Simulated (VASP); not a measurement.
# NbTe in VASP: further runs

Runs on NbTe. Level: PBE. Tasks: single point.

Everything below comes from runs of VASP 6.6.1. Logs are shortened: lines on timing, memory, paths and dates and some standing lists are left out, and cuts for length are marked.

**1. The cell of the first run**

Symmetry: P-6m2, No. 187, hexagonal system. The conventional cell has a = 3.776 Å, b = 3.776 Å, c = 3.767 Å, α = 90.00°, β = 90.00°, γ = 120.00°. Te (site symmetry -6m2) has 6 Nb at 2.88 Å and 8 Te at 3.77 to 3.78 Å within 3.8 Å. Within 3.8 Å of Nb (site symmetry -6m2) lie 6 Te at 2.88 Å and 8 Nb at 3.77 to 3.78 Å.

**2. Single point, PBE**

INCAR reads:

```
SYSTEM = NbTe
PREC = Accurate ; ENCUT = 500
EDIFF = 1E-6 ; ISMEAR = -1
SIGMA = 0.02 ; LREAL = .False.
LASPH = .True. ; NELM = 120
ALGO = Normal ; ISIF = 2
LWAVE = .False. ; LCHARG = .False.
GGA = PE ; NBANDS = 16
GGA_COMPAT = .False.
```

KPOINTS reads:

```
Automatic mesh
0
Gamma
  12 12 11
  0 0 0
```

POSCAR reads:

```
NbTe
1.0
    3.7756001657      0.0000000000      0.0000000000
   -1.8878000828      3.2697656581      0.0000000000
    0.0000000000      0.0000000000      3.7666649043
Te Nb
1 1
Direct
    0.6666666667      0.3333333333      0.0000000000
    0.0000000000      0.0000000000      0.5000000000
```

Potentials or basis: VASP PAW PBE potentials, release 64 (Te, Nb_sv).

Run with:

```
$ cat potpaw_PBE.64/Te/POTCAR potpaw_PBE.64/Nb_sv/POTCAR > POTCAR
$ mpirun -np 1 vasp_std > vasp.out
```

OUTCAR:

```text
SYSTEM = NbTe
   PREC = Accurate
   ENCUT = 500
   EDIFF = 1E-6
   ISMEAR = -1
   LREAL = .False.
   LASPH = .True.
   NELM = 120
   ISIF = 2
   GGA = PE

 ion  position               nearest neighbor table
   1  0.667  0.333  0.000-   2 2.88   2 2.88   2 2.88   2 2.88   2 2.88   2 2.88
   2  0.000  0.000  0.500-   1 2.88   1 2.88   1 2.88   1 2.88   1 2.88   1 2.88

  LATTYP: Found a hexagonal cell.
 ALAT       =     3.7756001657
 C/A-ratio  =     0.9976334196

  Lattice vectors:

 A1 = (   3.7756001657,   0.0000000000,   0.0000000000)
 A2 = (  -1.8878000828,   3.2697656581,   0.0000000000)
 A3 = (   0.0000000000,   0.0000000000,   3.7666649043)

Analysis of symmetry for initial positions (statically):
=====================================================================
 Subroutine PRICEL returns:
 Original cell was already a primitive cell.

 Routine SETGRP: Setting up the symmetry group for a
 hexagonal supercell.

 Subroutine GETGRP returns: Found 12 space group operations
 (whereof 12 operations were pure point group operations)
 out of a pool of 24 trial point group operations.

The static configuration has the point symmetry D_3h.

Analysis of symmetry for dynamics (positions and initial velocities):
=====================================================================
 Subroutine PRICEL returns:
 Original cell was already a primitive cell.

 Routine SETGRP: Setting up the symmetry group for a
 hexagonal supercell.

 Subroutine GETGRP returns: Found 12 space group operations
 (whereof 12 operations were pure point group operations)
 out of a pool of 24 trial point group operations.

The dynamic configuration has the point symmetry D_3h.

 Subroutine INISYM returns: Found 12 space group operations
 (whereof 12 operations are pure point group operations),
 and found     1 'primitive' translations

----------------------------------------------------------------------------------------

                                     Primitive cell

  volume of cell :      46.5007

  direct lattice vectors                    reciprocal lattice vectors
     3.775600166  0.000000000  0.000000000     0.264858554  0.152916157  0.000000000
    -1.887800083  3.269765658  0.000000000     0.000000000  0.305832315  0.000000000
     0.000000000  0.000000000  3.766664904     0.000000000  0.000000000  0.265486850

  length of vectors
     3.775600166  3.775600166  3.766664904     0.305832315  0.305832315  0.265486850

  position of ions in fractional coordinates (direct lattice)
     0.666666667  0.333333333  0.000000000
     0.000000000  0.000000000  0.500000000

  ion indices of the primitive-cell ions
   primitive index   ion index
                 1           1
                 2           2

----------------------------------------------------------------------------------------

 KPOINTS: Automatic mesh

Automatic generation of k-mesh.
 Grid dimensions read from file:
 generate k-points for:   12   12   11

 Generating k-lattice:

  Cartesian coordinates                     Fractional coordinates (reciprocal lattice)
     0.022071546  0.012743013  0.000000000     0.083333333  0.000000000  0.000000000
     0.000000000  0.025486026  0.000000000     0.000000000  0.083333333  0.000000000
     0.000000000  0.000000000  0.024135168     0.000000000  0.000000000  0.090909091

  Length of vectors
     0.025486026  0.025486026  0.024135168

  Shift w.r.t. Gamma in fractional coordinates (k-lattice)
     0.000000000  0.000000000  0.000000000

 Subroutine IBZKPT returns following result:
 ===========================================

 Found    114 irreducible k-points:

 Following reciprocal coordinates:
            Coordinates               Weight
  0.000000  0.000000  0.000000      1.000000
  0.083333  0.000000  0.000000      6.000000
  0.166667  0.000000  0.000000      6.000000
  0.250000 -0.000000  0.000000      6.000000
  0.333333  0.000000  0.000000      6.000000
  0.416667 -0.000000  0.000000      6.000000
[... 16 lines left out ...]
  0.250000 -0.000000  0.090909     12.000000
  0.333333  0.000000  0.090909     12.000000
 [... further k-points ...]
   k-points           NKPTS =    114   k-points in BZ     NKDIM =    114   number of bands    NBANDS=     16
   number of dos      NEDOS =    301   number of ions     NIONS =      2
   total plane-waves  NPLWV =  21952
   dimension x,y,z NGX =    28 NGY =   28 NGZ =   28
   dimension x,y,z NGXF=    56 NGYF=   56 NGZF=   56
   ions per type =               1   1
   NGX,Y,Z   is equivalent  to a cutoff of  12.33, 12.33, 12.36 a.u.
   NGXF,Y,Z  is equivalent  to a cutoff of  24.66, 24.66, 24.72 a.u.
 SYSTEM =  NbTe
   PREC   = accura    normal or accurate (medium, high low for compatibility)
   ISTART =      0    job   : 0-new  1-cont  2-samecut
   ICHARG =      2    charge: 1-file 2-atom 10-const
   ISPIN  =      1    spin polarized calculation?
   LNONCOLLINEAR =      F non collinear calculations
   LSORBIT =      F    spin-orbit coupling
   LASPH  =      T    aspherical Exc in radial PAW
   ENCUT  =  500.0 eV  36.75 Ry    6.06 a.u.   6.88  6.88  6.87*2*pi/ulx,y,z
   NELM   =    120;   NELMIN=  2; NELMDL= -5     # of ELM steps
   EDIFF  = 0.1E-05   stopping-criterion for ELM
   LREAL  =      F    real-space projection
   EDIFFG = 0.1E-04   stopping-criterion for IOM
   NSW    =      0    number of steps for IOM
   IBRION =     -1    ionic relax: 0-MD 1-quasi-New 2-CG
   NFREE  =      0    steps in history (QN), initial steepest desc. (CG)
   ISIF   =      2    stress and relaxation
   ISYM   =      2    0-nonsym 1-usesym 2-fastsym
   POTIM  = 0.5000    time-step for ionic-motion
   TEBEG  =    0.0;   TEEND  =   0.0 temperature during run
   PSTRESS=    0.0 pullay stress
   NELECT =      19.0000    total number of electrons
   NUPDOWN=      -1.0000    fix difference up-down
   EMIN   =  10.00;   EMAX   =-10.00  energy-range for DOS
   EFERMI =   0.00;   METHOD = LEGACY
   ISMEAR =    -1;   SIGMA  =   0.02  broadening in eV -4-tet -1-fermi 0-gaus
   EFERMI_NEDOS =   21; number of points for ismear=-14 and -15
   IALGO  =     38    algorithm
   IMIX   =      4    mixing-type and parameters
     AMIX     =   0.40;   BMIX     =  1.00
     AMIX_MAG =   1.60;   BMIX_MAG =  1.00
  volume/ion in A,a.u.               =      23.25       156.90
  Fermi-wavevector in a.u.,A,eV,Ry     =   1.214804  2.295646 20.078776  1.475748
  Thomas-Fermi vector in A             =   2.350212
   LORBIT       =      0    0 simple, 1 ext, 2 COOP (PROOUT), +10 PAW based schemes
   GGA     = PE    functional components
   LHFCALC =     F    Hartree Fock is set to
   AEXX    =    0.0000 exact exchange contribution
   IVDW    =     0    specifies the selected vdW correction
   LEPSILON=     F    determine dielectric tensor
   LRPA    =     F    only Hartree local field effects (RPA)
 non-spin polarized calculation
  energy-cutoff  :      500.00
  volume of cell :       46.50
 maximum number of plane-waves:      1198
 NGX is ok and might be reduce to    28
   NGX = 13   NGY = 13   NGZ = 13

 number of electron      19.0000002 magnetization

 Free energy of the ion-electron system (eV)
  ---------------------------------------------------
  ext. energy  EPLUGINS =         0.00000000
  ---------------------------------------------------
  free energy    TOTEN  =       -13.56967419 eV

  energy without entropy =      -13.56798920  energy(sigma->0) =      -13.56883169

 E-fermi :  10.1639     XC(G=0): -10.9976

 val. band max:       10.1593966821   @ k =   0.1667   0.0833   0.0000
 cond. band min:      10.1672847858   @ k =   0.2500   0.2500   0.1818
 fundamental gap:      0.0078881037
 Fermi energy:        10.1638565860

 k-point     1 :       0.0000    0.0000    0.0000
  band No.  band energies     occupation
      1     -45.4697      2.00000
      2     -21.6294      2.00000
      3     -21.4629      2.00000
      4     -21.4629      2.00000
      5      -3.6720      2.00000
      6       7.2062      2.00000
[... 8 lines left out ...]
     15      16.0355      0.00000
     16      17.0143      0.00000

 k-point     2 :       0.0833    0.0000    0.0000
  band No.  band energies     occupation
      1     -45.4693      2.00000
      2     -21.6283      2.00000
      3     -21.4698      2.00000
      4     -21.4645      2.00000
      5      -3.5952      2.00000
      6       6.8166      2.00000
[... 8 lines left out ...]
     15      15.8800      0.00000
     16      17.3467      0.00000

 k-point     3 :       0.1667    0.0000    0.0000
  band No.  band energies     occupation
      1     -45.4681      2.00000
      2     -21.6252      2.00000
      3     -21.4886      2.00000
      4     -21.4690      2.00000
      5      -3.3744      2.00000
      6       6.0288      2.00000
[... 8 lines left out ...]
     15      16.0352      0.00000
     16      18.0787      0.00000

 k-point     4 :       0.2500   -0.0000    0.0000
  band No.  band energies     occupation
      1     -45.4665      2.00000
      2     -21.6211      2.00000
      3     -21.5143      2.00000
      4     -21.4752      2.00000
      5      -3.0404      2.00000
      6       5.1072      2.00000
[... 8 lines left out ...]
     15      16.7913      0.00000
     16      18.2048      0.00000
[... 324 lines left out ...]
 k-point    22 :       0.1667    0.0000    0.0909
  band No.  band energies     occupation
      1     -45.4678      2.00000
      2     -21.6319      2.00000
      3     -21.4879      2.00000
      4     -21.4684      2.00000
      5      -3.3082      2.00000
      6       6.0779      2.00000
[... 8 lines left out ...]
     15      16.0515      0.00000
     16      17.9672      0.00000

 k-point    23 :       0.2500   -0.0000    0.0909
  band No.  band energies     occupation
      1     -45.4662      2.00000
      2     -21.6275      2.00000
      3     -21.5133      2.00000
      4     -21.4745      2.00000
      5      -2.9837      2.00000
      6       5.1544      2.00000
[... 8 lines left out ...]
     15      16.6001      0.00000
     16      17.9289      0.00000

 k-point    24 :       0.3333    0.0000    0.0909
  band No.  band energies     occupation
      1     -45.4646      2.00000
      2     -21.6231      2.00000
      3     -21.5386      2.00000
      4     -21.4805      2.00000
      5      -2.6099      2.00000
      6       4.2911      2.00000
[... 8 lines left out ...]
     15      16.3055      0.00000
     16      18.3484      0.00000

 [... further k-points ...]

------------------------ aborting loop because EDIFF is reached ----------------------------------------

  FORCE on cell =-STRESS in cart. coord.  units (eV):
  Direction    XX          YY          ZZ          XY          YZ          ZX
  --------------------------------------------------------------------------------------
  -------------------------------------------------------------------------------------
  Total       -1.8703047     -1.8703047     -2.2220771     -0.0000000     -0.0000000      0.0000000
  in kB      -64.4411594    -64.4411594    -76.5614388     -0.0000000     -0.0000000      0.0000000
  external PRESSURE =     -68.4812525 kB  Pullay stress =       0.0000000 kB

 VOLUME and BASIS-vectors are now :
 -----------------------------------------------------------------------------
  energy-cutoff  :      500.00
  volume of cell :       46.50
      direct lattice vectors                 reciprocal lattice vectors
     3.775600166  0.000000000  0.000000000     0.264858554  0.152916157  0.000000000
    -1.887800083  3.269765658  0.000000000     0.000000000  0.305832315  0.000000000
     0.000000000  0.000000000  3.766664904     0.000000000  0.000000000  0.265486850

 POSITION                                       TOTAL-FORCE (eV/Angst)
 -----------------------------------------------------------------------------------
      1.88780      1.08992      0.00000        -0.000000      0.000000      0.000000
      0.00000      0.00000      1.88333         0.000000      0.000000      0.000000
 -----------------------------------------------------------------------------------
    total drift:                               -0.000000      0.000000      0.000000

  FREE ENERGIE OF THE ION-ELECTRON SYSTEM (eV)
  ---------------------------------------------------
  free  energy   TOTEN  =       -13.5696741864 eV

  energy  without entropy=      -13.5679891952  energy(sigma->0) =      -13.56883169
```

Wall time 1.7 min (1 thread of Intel Xeon 8481C, shared host); peak memory 0.22 GiB.

Results:

- Free energy: -13.5697 eV
- Pressure: -6.8 GPa
- Band gap on the k mesh: zero (an odd number of electrons rules out a gap without spin polarisation)

Levels at points of the mesh, in eV from the Fermi level:
```
           k point  band 8  band 9  band 10  band 11  band 12  band 13
(0.00, 0.00, 0.00)   -2.70   -2.29     0.16     0.16     2.26     2.26
(0.50, 0.00, 0.00)   -2.51   -2.35    -0.14     1.18     1.39     2.84
```

Caveat: the cell stands under tension; spin-orbit coupling is left out, which moves the levels of the heavy elements; an odd number of electrons without spin polarisation forces a metal; a magnetic or distorted state may lie lower.

**3. Single point, PBE**

This run uses another cell than the first one, of 21.93 Å³/atom.

INCAR reads:

```
  PREC = Accurate
  ENCUT = 500
  EDIFF = 1E-6
  ISMEAR = -1
  SIGMA = 0.02
  LREAL = False
  LASPH = True
  NELM = 120
  ALGO = Normal
  ISIF = 2
  LWAVE = False
  LCHARG = False
  GGA = PE
  NBANDS = 16
  GGA_COMPAT = False
```

KPOINTS reads:

```
Automatic mesh
0
Gamma
  12 12 11
```

POSCAR reads:

```
NbTe
1.0
    3.7029743866      0.0000000000      0.0000000000
   -1.8514871933      3.2068698884      0.0000000000
    0.0000000000      0.0000000000      3.6942110000
Te Nb
1 1
Direct
    0.6666666667      0.3333333333      0.0270693796
    0.0000000000      0.0000000000      0.5000000000
```

Potentials or basis: VASP PAW PBE potentials, release 64 (Te, Nb_sv).

Run with:

```
$ cat potpaw_PBE.64/Te/POTCAR potpaw_PBE.64/Nb_sv/POTCAR > POTCAR
$ mpirun -np 1 vasp_std > vasp.out
```

OUTCAR:

```text
PREC = Accurate
   ENCUT = 500
   EDIFF = 1E-6
   ISMEAR = -1
   LREAL = False
   LASPH = True
   NELM = 120
   ISIF = 2
   GGA = PE

 ion  position               nearest neighbor table
   1  0.667  0.333  0.027-   2 2.76   2 2.76   2 2.76   2 2.89   2 2.89   2 2.89
   2  0.000  0.000  0.500-   1 2.76   1 2.76   1 2.76   1 2.89   1 2.89   1 2.89

  LATTYP: Found a hexagonal cell.
 ALAT       =     3.7029743866
 C/A-ratio  =     0.9976334196

  Lattice vectors:

 A1 = (   3.7029743866,   0.0000000000,   0.0000000000)
 A2 = (  -1.8514871933,   3.2068698884,   0.0000000000)
 A3 = (   0.0000000000,   0.0000000000,   3.6942110000)

Analysis of symmetry for initial positions (statically):
=====================================================================
 Subroutine PRICEL returns:
 Original cell was already a primitive cell.

 Routine SETGRP: Setting up the symmetry group for a
 hexagonal supercell.

 Subroutine GETGRP returns: Found  6 space group operations
 (whereof  6 operations were pure point group operations)
 out of a pool of 24 trial point group operations.

The static configuration has the point symmetry C_3v.
[... 159 lines left out ...]

 E-fermi :  10.9888     XC(G=0): -11.2731

 val. band max:       10.9785472478   @ k =   0.2500   0.2500   0.1818
 cond. band min:      10.9933471623   @ k =   0.2500  -0.0000   0.0000
 fundamental gap:      0.0147999145
 Fermi energy:        10.9887804577

 k-point     1 :       0.0000    0.0000    0.0000
  band No.  band energies     occupation
      1     -44.5610      2.00000
      2     -20.7475      2.00000
      3     -20.5701      2.00000
      4     -20.5701      2.00000
      5      -3.2094      2.00000
      6       7.8402      2.00000
[... 433 lines left out ...]
      3     -20.6030      2.00000
      4     -20.5772      2.00000
      5      -2.8085      2.00000
      6       6.6869      2.00000
[... 8 lines left out ...]
     15      17.0231      0.00000
     16      19.1401      0.00000

 [... further k-points ...]

------------------------ aborting loop because EDIFF is reached ----------------------------------------

  FORCE on cell =-STRESS in cart. coord.  units (eV):
  Direction    XX          YY          ZZ          XY          YZ          ZX
  --------------------------------------------------------------------------------------
  -------------------------------------------------------------------------------------
  Total       -0.0848951     -0.0848951      0.0279901      0.0000000      0.0000000      0.0000000
  in kB       -3.1005550     -3.1005550      1.0222604      0.0000000      0.0000000      0.0000000
  external PRESSURE =      -1.7262832 kB  Pullay stress =       0.0000000 kB

 VOLUME and BASIS-vectors are now :
 -----------------------------------------------------------------------------
  energy-cutoff  :      500.00
  volume of cell :       43.87
      direct lattice vectors                 reciprocal lattice vectors
     3.702974387  0.000000000  0.000000000     0.270053178  0.155915275  0.000000000
    -1.851487193  3.206869888  0.000000000     0.000000000  0.311830550  0.000000000
     0.000000000  0.000000000  3.694211000     0.000000000  0.000000000  0.270693796

 POSITION                                       TOTAL-FORCE (eV/Angst)
 -----------------------------------------------------------------------------------
      1.85149      1.06896      0.10000        -0.000000      0.000000     -0.970537
      0.00000      0.00000      1.84711         0.000000     -0.000000      0.970537
 -----------------------------------------------------------------------------------
    total drift:                               -0.000000      0.000000     -0.000075

  FREE ENERGIE OF THE ION-ELECTRON SYSTEM (eV)
  ---------------------------------------------------
  free  energy   TOTEN  =       -13.5862614558 eV

  energy  without entropy=      -13.5847689384  energy(sigma->0) =      -13.58551520
```

Wall time 2 min (1 thread of Intel Xeon 8481C, shared host); peak memory 0.25 GiB.

Results:

```
Free energy            : -13.5863 eV
Pressure               : -0.2 GPa
Largest force          : 0.971 eV/Å
Band gap on the k mesh : zero (an odd number of electrons rules out a gap without spin polarisation)
```

Forces on the atoms (eV/Å):
```
Te   0.000  0.000 -0.971
Nb   0.000  0.000  0.971
```

Caveat: spin-orbit coupling is left out, which moves the levels of the heavy elements; an odd number of electrons without spin polarisation forces a metal; a magnetic or distorted state may lie lower.

(Continued in part 2 of 2.)
